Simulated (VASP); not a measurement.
# H2CSO in VASP: further runs

The runs below take H2CSO through single point, relaxation of the atoms, with PBEsol.

All numbers are computed with VASP 6.6.1; they aren't measurements. Logs are shortened: lines on timing, memory, paths and dates and some standing lists are left out, and cuts for length are marked.

### Step 1. The cell of the first run

The cell holds a disordered packing, 25 atoms: a = 7.982 Å, b = 7.982 Å, c = 7.982 Å, α = 90.00°, β = 90.00°, γ = 90.00°.

### Step 2. Single point, PBEsol

Contents of INCAR:

```
PREC = Accurate
ENCUT = 520
EDIFF = 1E-6
ISMEAR = -1
SIGMA = 0.02
LREAL = Auto
LASPH = T
NELM = 100
ALGO = Normal
ISIF = 2
LWAVE = F
LCHARG = F
GGA = PS
NBANDS = 63
```

Contents of KPOINTS:

```
regular mesh
0
Gamma
  1 1 1
```

Contents of POSCAR:

```
H2CSO
1.0
    7.9817290000      0.0000000000      0.0000000000
    0.0000000000      7.9817290000      0.0000000000
    0.0000000000      0.0000000000      7.9817290000
O C S H
5 5 5 10
Direct
    0.8658819387      0.2192440647      0.1107912679
    0.6054482708      0.0180884182      0.6115331172
    0.3407499359      0.7063502057      0.4040486172
   -0.0235250970      0.2555666729      0.6029088492
    0.2538120310      1.0677751016      0.8042874833
    0.8948728848      0.3539617116      0.1592186879
    0.5851936210      0.1613748621      0.5895396920
    0.4011526889      0.7779740226      0.2920787530
    0.0532938900      0.3469922772      0.6875446013
    0.1385402188      0.9775486225      0.8029250375
    0.9334725218      0.5348773238      0.2237721389
    0.5563241887      0.3529786850      0.5595394975
    0.4811170462      0.8742120776      0.1413862149
    0.1540107821      0.4692622233      0.8020409390
   -0.0152597173      0.8565847446      0.8007948929
   -0.0126873362      0.8932325432      0.3828520082
   -0.0123826303      0.9182445792      0.2905837666
    0.2554687864      0.1929875042      0.2692245588
    0.1809842040      0.1792063439      0.3270154787
    0.4111192785      0.4227893619      0.1590323114
    0.4885312538      0.4486492990      0.1090205840
    0.6911423611      0.7248425212      0.5569087146
    0.7272746841      0.6835228509      0.4778899540
    0.6607402048      0.6351957007      0.9059180374
    0.6693710892      0.5770837826      0.8304986967
```

Potentials or basis: VASP PAW PBE potentials, release 64 (O, C, S, H).

Run with:

```console
$ cat potpaw_PBE.64/O/POTCAR potpaw_PBE.64/C/POTCAR potpaw_PBE.64/S/POTCAR potpaw_PBE.64/H/POTCAR > POTCAR
$ mpirun -np 1 vasp_gam > vasp.out
```

OUTCAR:

```text
PREC = Accurate
   ENCUT = 520
   EDIFF = 1E-6
   ISMEAR = -1
   LREAL = Auto
   LASPH = T
   NELM = 100
   ISIF = 2
   GGA = PS

 ion  position               nearest neighbor table
   1  0.866  0.219  0.111-   6 1.17
   2  0.605  0.018  0.612-   7 1.17
   3  0.341  0.706  0.404-   8 1.17
   4  0.976  0.256  0.603-   9 1.17
   5  0.254  0.068  0.804-  10 1.17
   6  0.895  0.354  0.159-   1 1.17  11 1.56
   7  0.585  0.161  0.590-   2 1.17  12 1.57
   8  0.401  0.778  0.292-   3 1.17  13 1.56
   9  0.053  0.347  0.688-   4 1.17  14 1.56
  10  0.139  0.978  0.803-   5 1.17  15 1.56
  11  0.933  0.535  0.224-   6 1.56
  12  0.556  0.353  0.560-   7 1.57
  13  0.481  0.874  0.141-   8 1.56
  14  0.154  0.469  0.802-   9 1.56
  15  0.985  0.857  0.801-  10 1.56
  16  0.987  0.893  0.383-  17 0.76
  17  0.988  0.918  0.291-  16 0.76
  18  0.255  0.193  0.269-  19 0.76
  19  0.181  0.179  0.327-  18 0.76
  20  0.411  0.423  0.159-  21 0.76
  21  0.489  0.449  0.109-  20 0.76
  22  0.691  0.725  0.557-  23 0.77
  23  0.727  0.684  0.478-  22 0.77
  24  0.661  0.635  0.906-  25 0.76
  25  0.669  0.577  0.830-  24 0.76

  LATTYP: Found a simple cubic cell.
 ALAT       =     7.9817290000

  Lattice vectors:

 A1 = (   7.9817290000,   0.0000000000,   0.0000000000)
 A2 = (   0.0000000000,   7.9817290000,   0.0000000000)
 A3 = (   0.0000000000,   0.0000000000,   7.9817290000)

Analysis of symmetry for initial positions (statically):
=====================================================================
 Subroutine PRICEL returns:
 Original cell was already a primitive cell.

 Routine SETGRP: Setting up the symmetry group for a
 simple cubic supercell.

 Subroutine GETGRP returns: Found  1 space group operations
 (whereof  1 operations were pure point group operations)
 out of a pool of 48 trial point group operations.

The static configuration has the point symmetry C_1 .

Analysis of symmetry for dynamics (positions and initial velocities):
=====================================================================
 Subroutine PRICEL returns:
 Original cell was already a primitive cell.

 Routine SETGRP: Setting up the symmetry group for a
 simple cubic supercell.

 Subroutine GETGRP returns: Found  1 space group operations
 (whereof  1 operations were pure point group operations)
 out of a pool of 48 trial point group operations.

The dynamic configuration has the point symmetry C_1 .

 Subroutine INISYM returns: Found  1 space group operations
 (whereof  1 operations are pure point group operations),
 and found     1 'primitive' translations

----------------------------------------------------------------------------------------

                                     Primitive cell

  volume of cell :     508.5000

  direct lattice vectors                    reciprocal lattice vectors
     7.981729000  0.000000000  0.000000000     0.125286138  0.000000000  0.000000000
     0.000000000  7.981729000  0.000000000     0.000000000  0.125286138  0.000000000
     0.000000000  0.000000000  7.981729000     0.000000000  0.000000000  0.125286138

  length of vectors
     7.981729000  7.981729000  7.981729000     0.125286138  0.125286138  0.125286138

  position of ions in fractional coordinates (direct lattice)
     0.865881939  0.219244065  0.110791268
     0.605448271  0.018088418  0.611533117
     0.340749936  0.706350206  0.404048617
     0.976474903  0.255566673  0.602908849
     0.253812031  0.067775102  0.804287483
     0.894872885  0.353961712  0.159218688
[... 17 lines left out ...]
     0.660740205  0.635195701  0.905918037
     0.669371089  0.577083783  0.830498697

  ion indices of the primitive-cell ions
   primitive index   ion index
                 1           1
                 2           2
                 3           3
                 4           4
                 5           5
                 6           6
[... 17 lines left out ...]
                24          24
                25          25

----------------------------------------------------------------------------------------

 KPOINTS: regular mesh

Automatic generation of k-mesh.
 Grid dimensions read from file:
 generate k-points for:    1    1    1

 Generating k-lattice:

  Cartesian coordinates                     Fractional coordinates (reciprocal lattice)
     0.125286138  0.000000000  0.000000000     1.000000000  0.000000000  0.000000000
     0.000000000  0.125286138  0.000000000     0.000000000  1.000000000  0.000000000
     0.000000000  0.000000000  0.125286138     0.000000000  0.000000000  1.000000000

  Length of vectors
     0.125286138  0.125286138  0.125286138

  Shift w.r.t. Gamma in fractional coordinates (k-lattice)
     0.000000000  0.000000000  0.000000000

 Subroutine IBZKPT returns following result:
 ===========================================

 Found      1 irreducible k-points:

 Following reciprocal coordinates:
            Coordinates               Weight
  0.000000  0.000000  0.000000      1.000000
   k-points           NKPTS =      1   k-points in BZ     NKDIM =      1   number of bands    NBANDS=     63
   number of dos      NEDOS =    301   number of ions     NIONS =     25
   total plane-waves  NPLWV = 216000
   dimension x,y,z NGX =    60 NGY =   60 NGZ =   60
   dimension x,y,z NGXF=   120 NGYF=  120 NGZF=  120
   ions per type =               5   5   5  10
   NGX,Y,Z   is equivalent  to a cutoff of  12.50, 12.50, 12.50 a.u.
   NGXF,Y,Z  is equivalent  to a cutoff of  24.99, 24.99, 24.99 a.u.
 SYSTEM =  unknown system
   PREC   = accura    normal or accurate (medium, high low for compatibility)
   ISTART =      0    job   : 0-new  1-cont  2-samecut
   ICHARG =      2    charge: 1-file 2-atom 10-const
   ISPIN  =      1    spin polarized calculation?
   LNONCOLLINEAR =      F non collinear calculations
   LSORBIT =      F    spin-orbit coupling
   LASPH  =      T    aspherical Exc in radial PAW
   ENCUT  =  520.0 eV  38.22 Ry    6.18 a.u.  14.84 14.84 14.84*2*pi/ulx,y,z
   NELM   =    100;   NELMIN=  2; NELMDL= -5     # of ELM steps
   EDIFF  = 0.1E-05   stopping-criterion for ELM
   LREAL  =      T    real-space projection
   EDIFFG = 0.1E-04   stopping-criterion for IOM
   NSW    =      0    number of steps for IOM
   IBRION =     -1    ionic relax: 0-MD 1-quasi-New 2-CG
   NFREE  =      0    steps in history (QN), initial steepest desc. (CG)
   ISIF   =      2    stress and relaxation
   ISYM   =      2    0-nonsym 1-usesym 2-fastsym
   POTIM  = 0.5000    time-step for ionic-motion
   TEBEG  =    0.0;   TEEND  =   0.0 temperature during run
   PSTRESS=    0.0 pullay stress
   NELECT =      90.0000    total number of electrons
   NUPDOWN=      -1.0000    fix difference up-down
   EMIN   =  10.00;   EMAX   =-10.00  energy-range for DOS
   EFERMI =   0.00;   METHOD = LEGACY
   ISMEAR =    -1;   SIGMA  =   0.02  broadening in eV -4-tet -1-fermi 0-gaus
   EFERMI_NEDOS =   21; number of points for ismear=-14 and -15
   IALGO  =     38    algorithm
   IMIX   =      4    mixing-type and parameters
     AMIX     =   0.40;   BMIX     =  1.00
     AMIX_MAG =   1.60;   BMIX_MAG =  1.00
  volume/ion in A,a.u.               =      20.34       137.26
  Fermi-wavevector in a.u.,A,eV,Ry     =   0.919162  1.736964 11.495000  0.844859
  Thomas-Fermi vector in A             =   2.044325
   LORBIT       =      0    0 simple, 1 ext, 2 COOP (PROOUT), +10 PAW based schemes
   GGA     = PS    functional components
   LHFCALC =     F    Hartree Fock is set to
   AEXX    =    0.0000 exact exchange contribution
   IVDW    =     0    specifies the selected vdW correction
   LEPSILON=     F    determine dielectric tensor
   LRPA    =     F    only Hartree local field effects (RPA)
 non-spin polarized calculation
  energy-cutoff  :      520.00
  volume of cell :      508.50
 maximum number of plane-waves:      6807
 NGX is ok and might be reduce to    60
   NGX = 29   NGY = 29   NGZ = 29

 number of electron      90.0000007 magnetization

 Free energy of the ion-electron system (eV)
  ---------------------------------------------------
  ext. energy  EPLUGINS =         0.00000000
  ---------------------------------------------------
  free energy    TOTEN  =      -135.50026950 eV

  energy without entropy =     -135.50026950  energy(sigma->0) =     -135.50026950

 E-fermi :  -2.7621     XC(G=0):  -6.3288

 val. band max:       -3.3316750758   @ k =   0.0000   0.0000   0.0000
 cond. band min:       1.5384920934   @ k =   0.0000   0.0000   0.0000
 fundamental gap:      4.8701671692
 Fermi energy:        -2.7621473559

 k-point     1 :       0.0000    0.0000    0.0000
  band No.  band energies     occupation
      1     -24.8388      2.00000
      2     -24.8324      2.00000
      3     -24.8195      2.00000
      4     -24.7110      2.00000
      5     -24.6395      2.00000
      6     -16.7661      2.00000
[... 49 lines left out ...]
     56       2.8678      0.00000
     57       3.6209      0.00000
 [bands above 57 left out]

------------------------ aborting loop because EDIFF is reached ----------------------------------------

  FORCE on cell =-STRESS in cart. coord.  units (eV):
  Direction    XX          YY          ZZ          XY          YZ          ZX
  --------------------------------------------------------------------------------------
  -------------------------------------------------------------------------------------
  Total        0.2050570      1.2821850     -0.2173213      0.3417566      0.0872063      0.0481306
  in kB        0.6460919      4.0398975     -0.6847341      1.0768038      0.2747688      0.1516495
  external PRESSURE =       1.3337518 kB  Pullay stress =       0.0000000 kB

 VOLUME and BASIS-vectors are now :
 -----------------------------------------------------------------------------
  energy-cutoff  :      520.00
  volume of cell :      508.50
      direct lattice vectors                 reciprocal lattice vectors
     7.981729000  0.000000000  0.000000000     0.125286138  0.000000000  0.000000000
     0.000000000  7.981729000  0.000000000     0.000000000  0.125286138  0.000000000
     0.000000000  0.000000000  7.981729000     0.000000000  0.000000000  0.125286138

 POSITION                                       TOTAL-FORCE (eV/Angst)
 -----------------------------------------------------------------------------------
      6.91123      1.74995      0.88431        -0.137285     -0.669694     -0.263228
      4.83252      0.14438      4.88109         0.038449     -0.528115      0.093385
      2.71977      5.63790      3.22501        -0.306104     -0.366081      0.592913
      7.79396      2.03986      4.81226        -0.375353     -0.451813     -0.412592
      2.02586      0.54096      6.41960         0.513155      0.432358      0.005260
      7.14263      2.82523      1.27084         0.180987      0.922743      0.354903
[... 17 lines left out ...]
      5.27385      5.06996      7.23079         0.010376     -0.019184     -0.025651
      5.34274      4.60613      6.62882        -0.008386      0.017172      0.025795
 -----------------------------------------------------------------------------------
    total drift:                                0.013778      0.008062      0.004729

  FREE ENERGIE OF THE ION-ELECTRON SYSTEM (eV)
  ---------------------------------------------------
  free  energy   TOTEN  =      -135.5002695037 eV

  energy  without entropy=     -135.5002695037  energy(sigma->0) =     -135.50026950
```

Wall time 34 s (1 thread of Intel Xeon 6975P-C (Granite Rapids), shared host); peak memory 0.47 GiB.

Results:

```
Free energy   : -135.5003 eV
Pressure      : 0.1 GPa
Largest force : 1.061 eV/Å
```

Forces in eV/Å, atoms in the order of the input:
```
O   -0.137 -0.670 -0.263
O    0.038 -0.528  0.093
O   -0.306 -0.366  0.593
O   -0.375 -0.452 -0.413
O    0.513  0.432  0.005
C    0.181  0.923  0.355
C   -0.109  0.902 -0.143
C    0.402  0.505 -0.790
C    0.533  0.673  0.623
C   -0.803 -0.688 -0.008
S   -0.060 -0.239 -0.110
S    0.042 -0.367  0.076
S   -0.086 -0.117  0.204
S   -0.148 -0.157 -0.191
S    0.301  0.186 -0.023
H   -0.001  0.002 -0.032
H   -0.007 -0.007  0.029
H   -0.027 -0.018  0.032
H    0.026  0.010 -0.012
H    0.093  0.016 -0.048
H   -0.082 -0.019  0.040
H    0.086 -0.060 -0.206
H   -0.076  0.042  0.189
H    0.010 -0.019 -0.026
H   -0.008  0.017  0.026
```

Levels at points of the mesh, in eV from the Fermi level:
```
           k point  band 43  band 44  band 45  band 46  band 47  band 48
(0.00, 0.00, 0.00)    -0.80    -0.69    -0.57     4.30     4.35     4.41
```

Caveat: the k points lie up to 0.79 Å⁻¹ apart; the PAW data sets were made with another functional, which shifts forces and pressure a little.

[end of part 1 of 4]
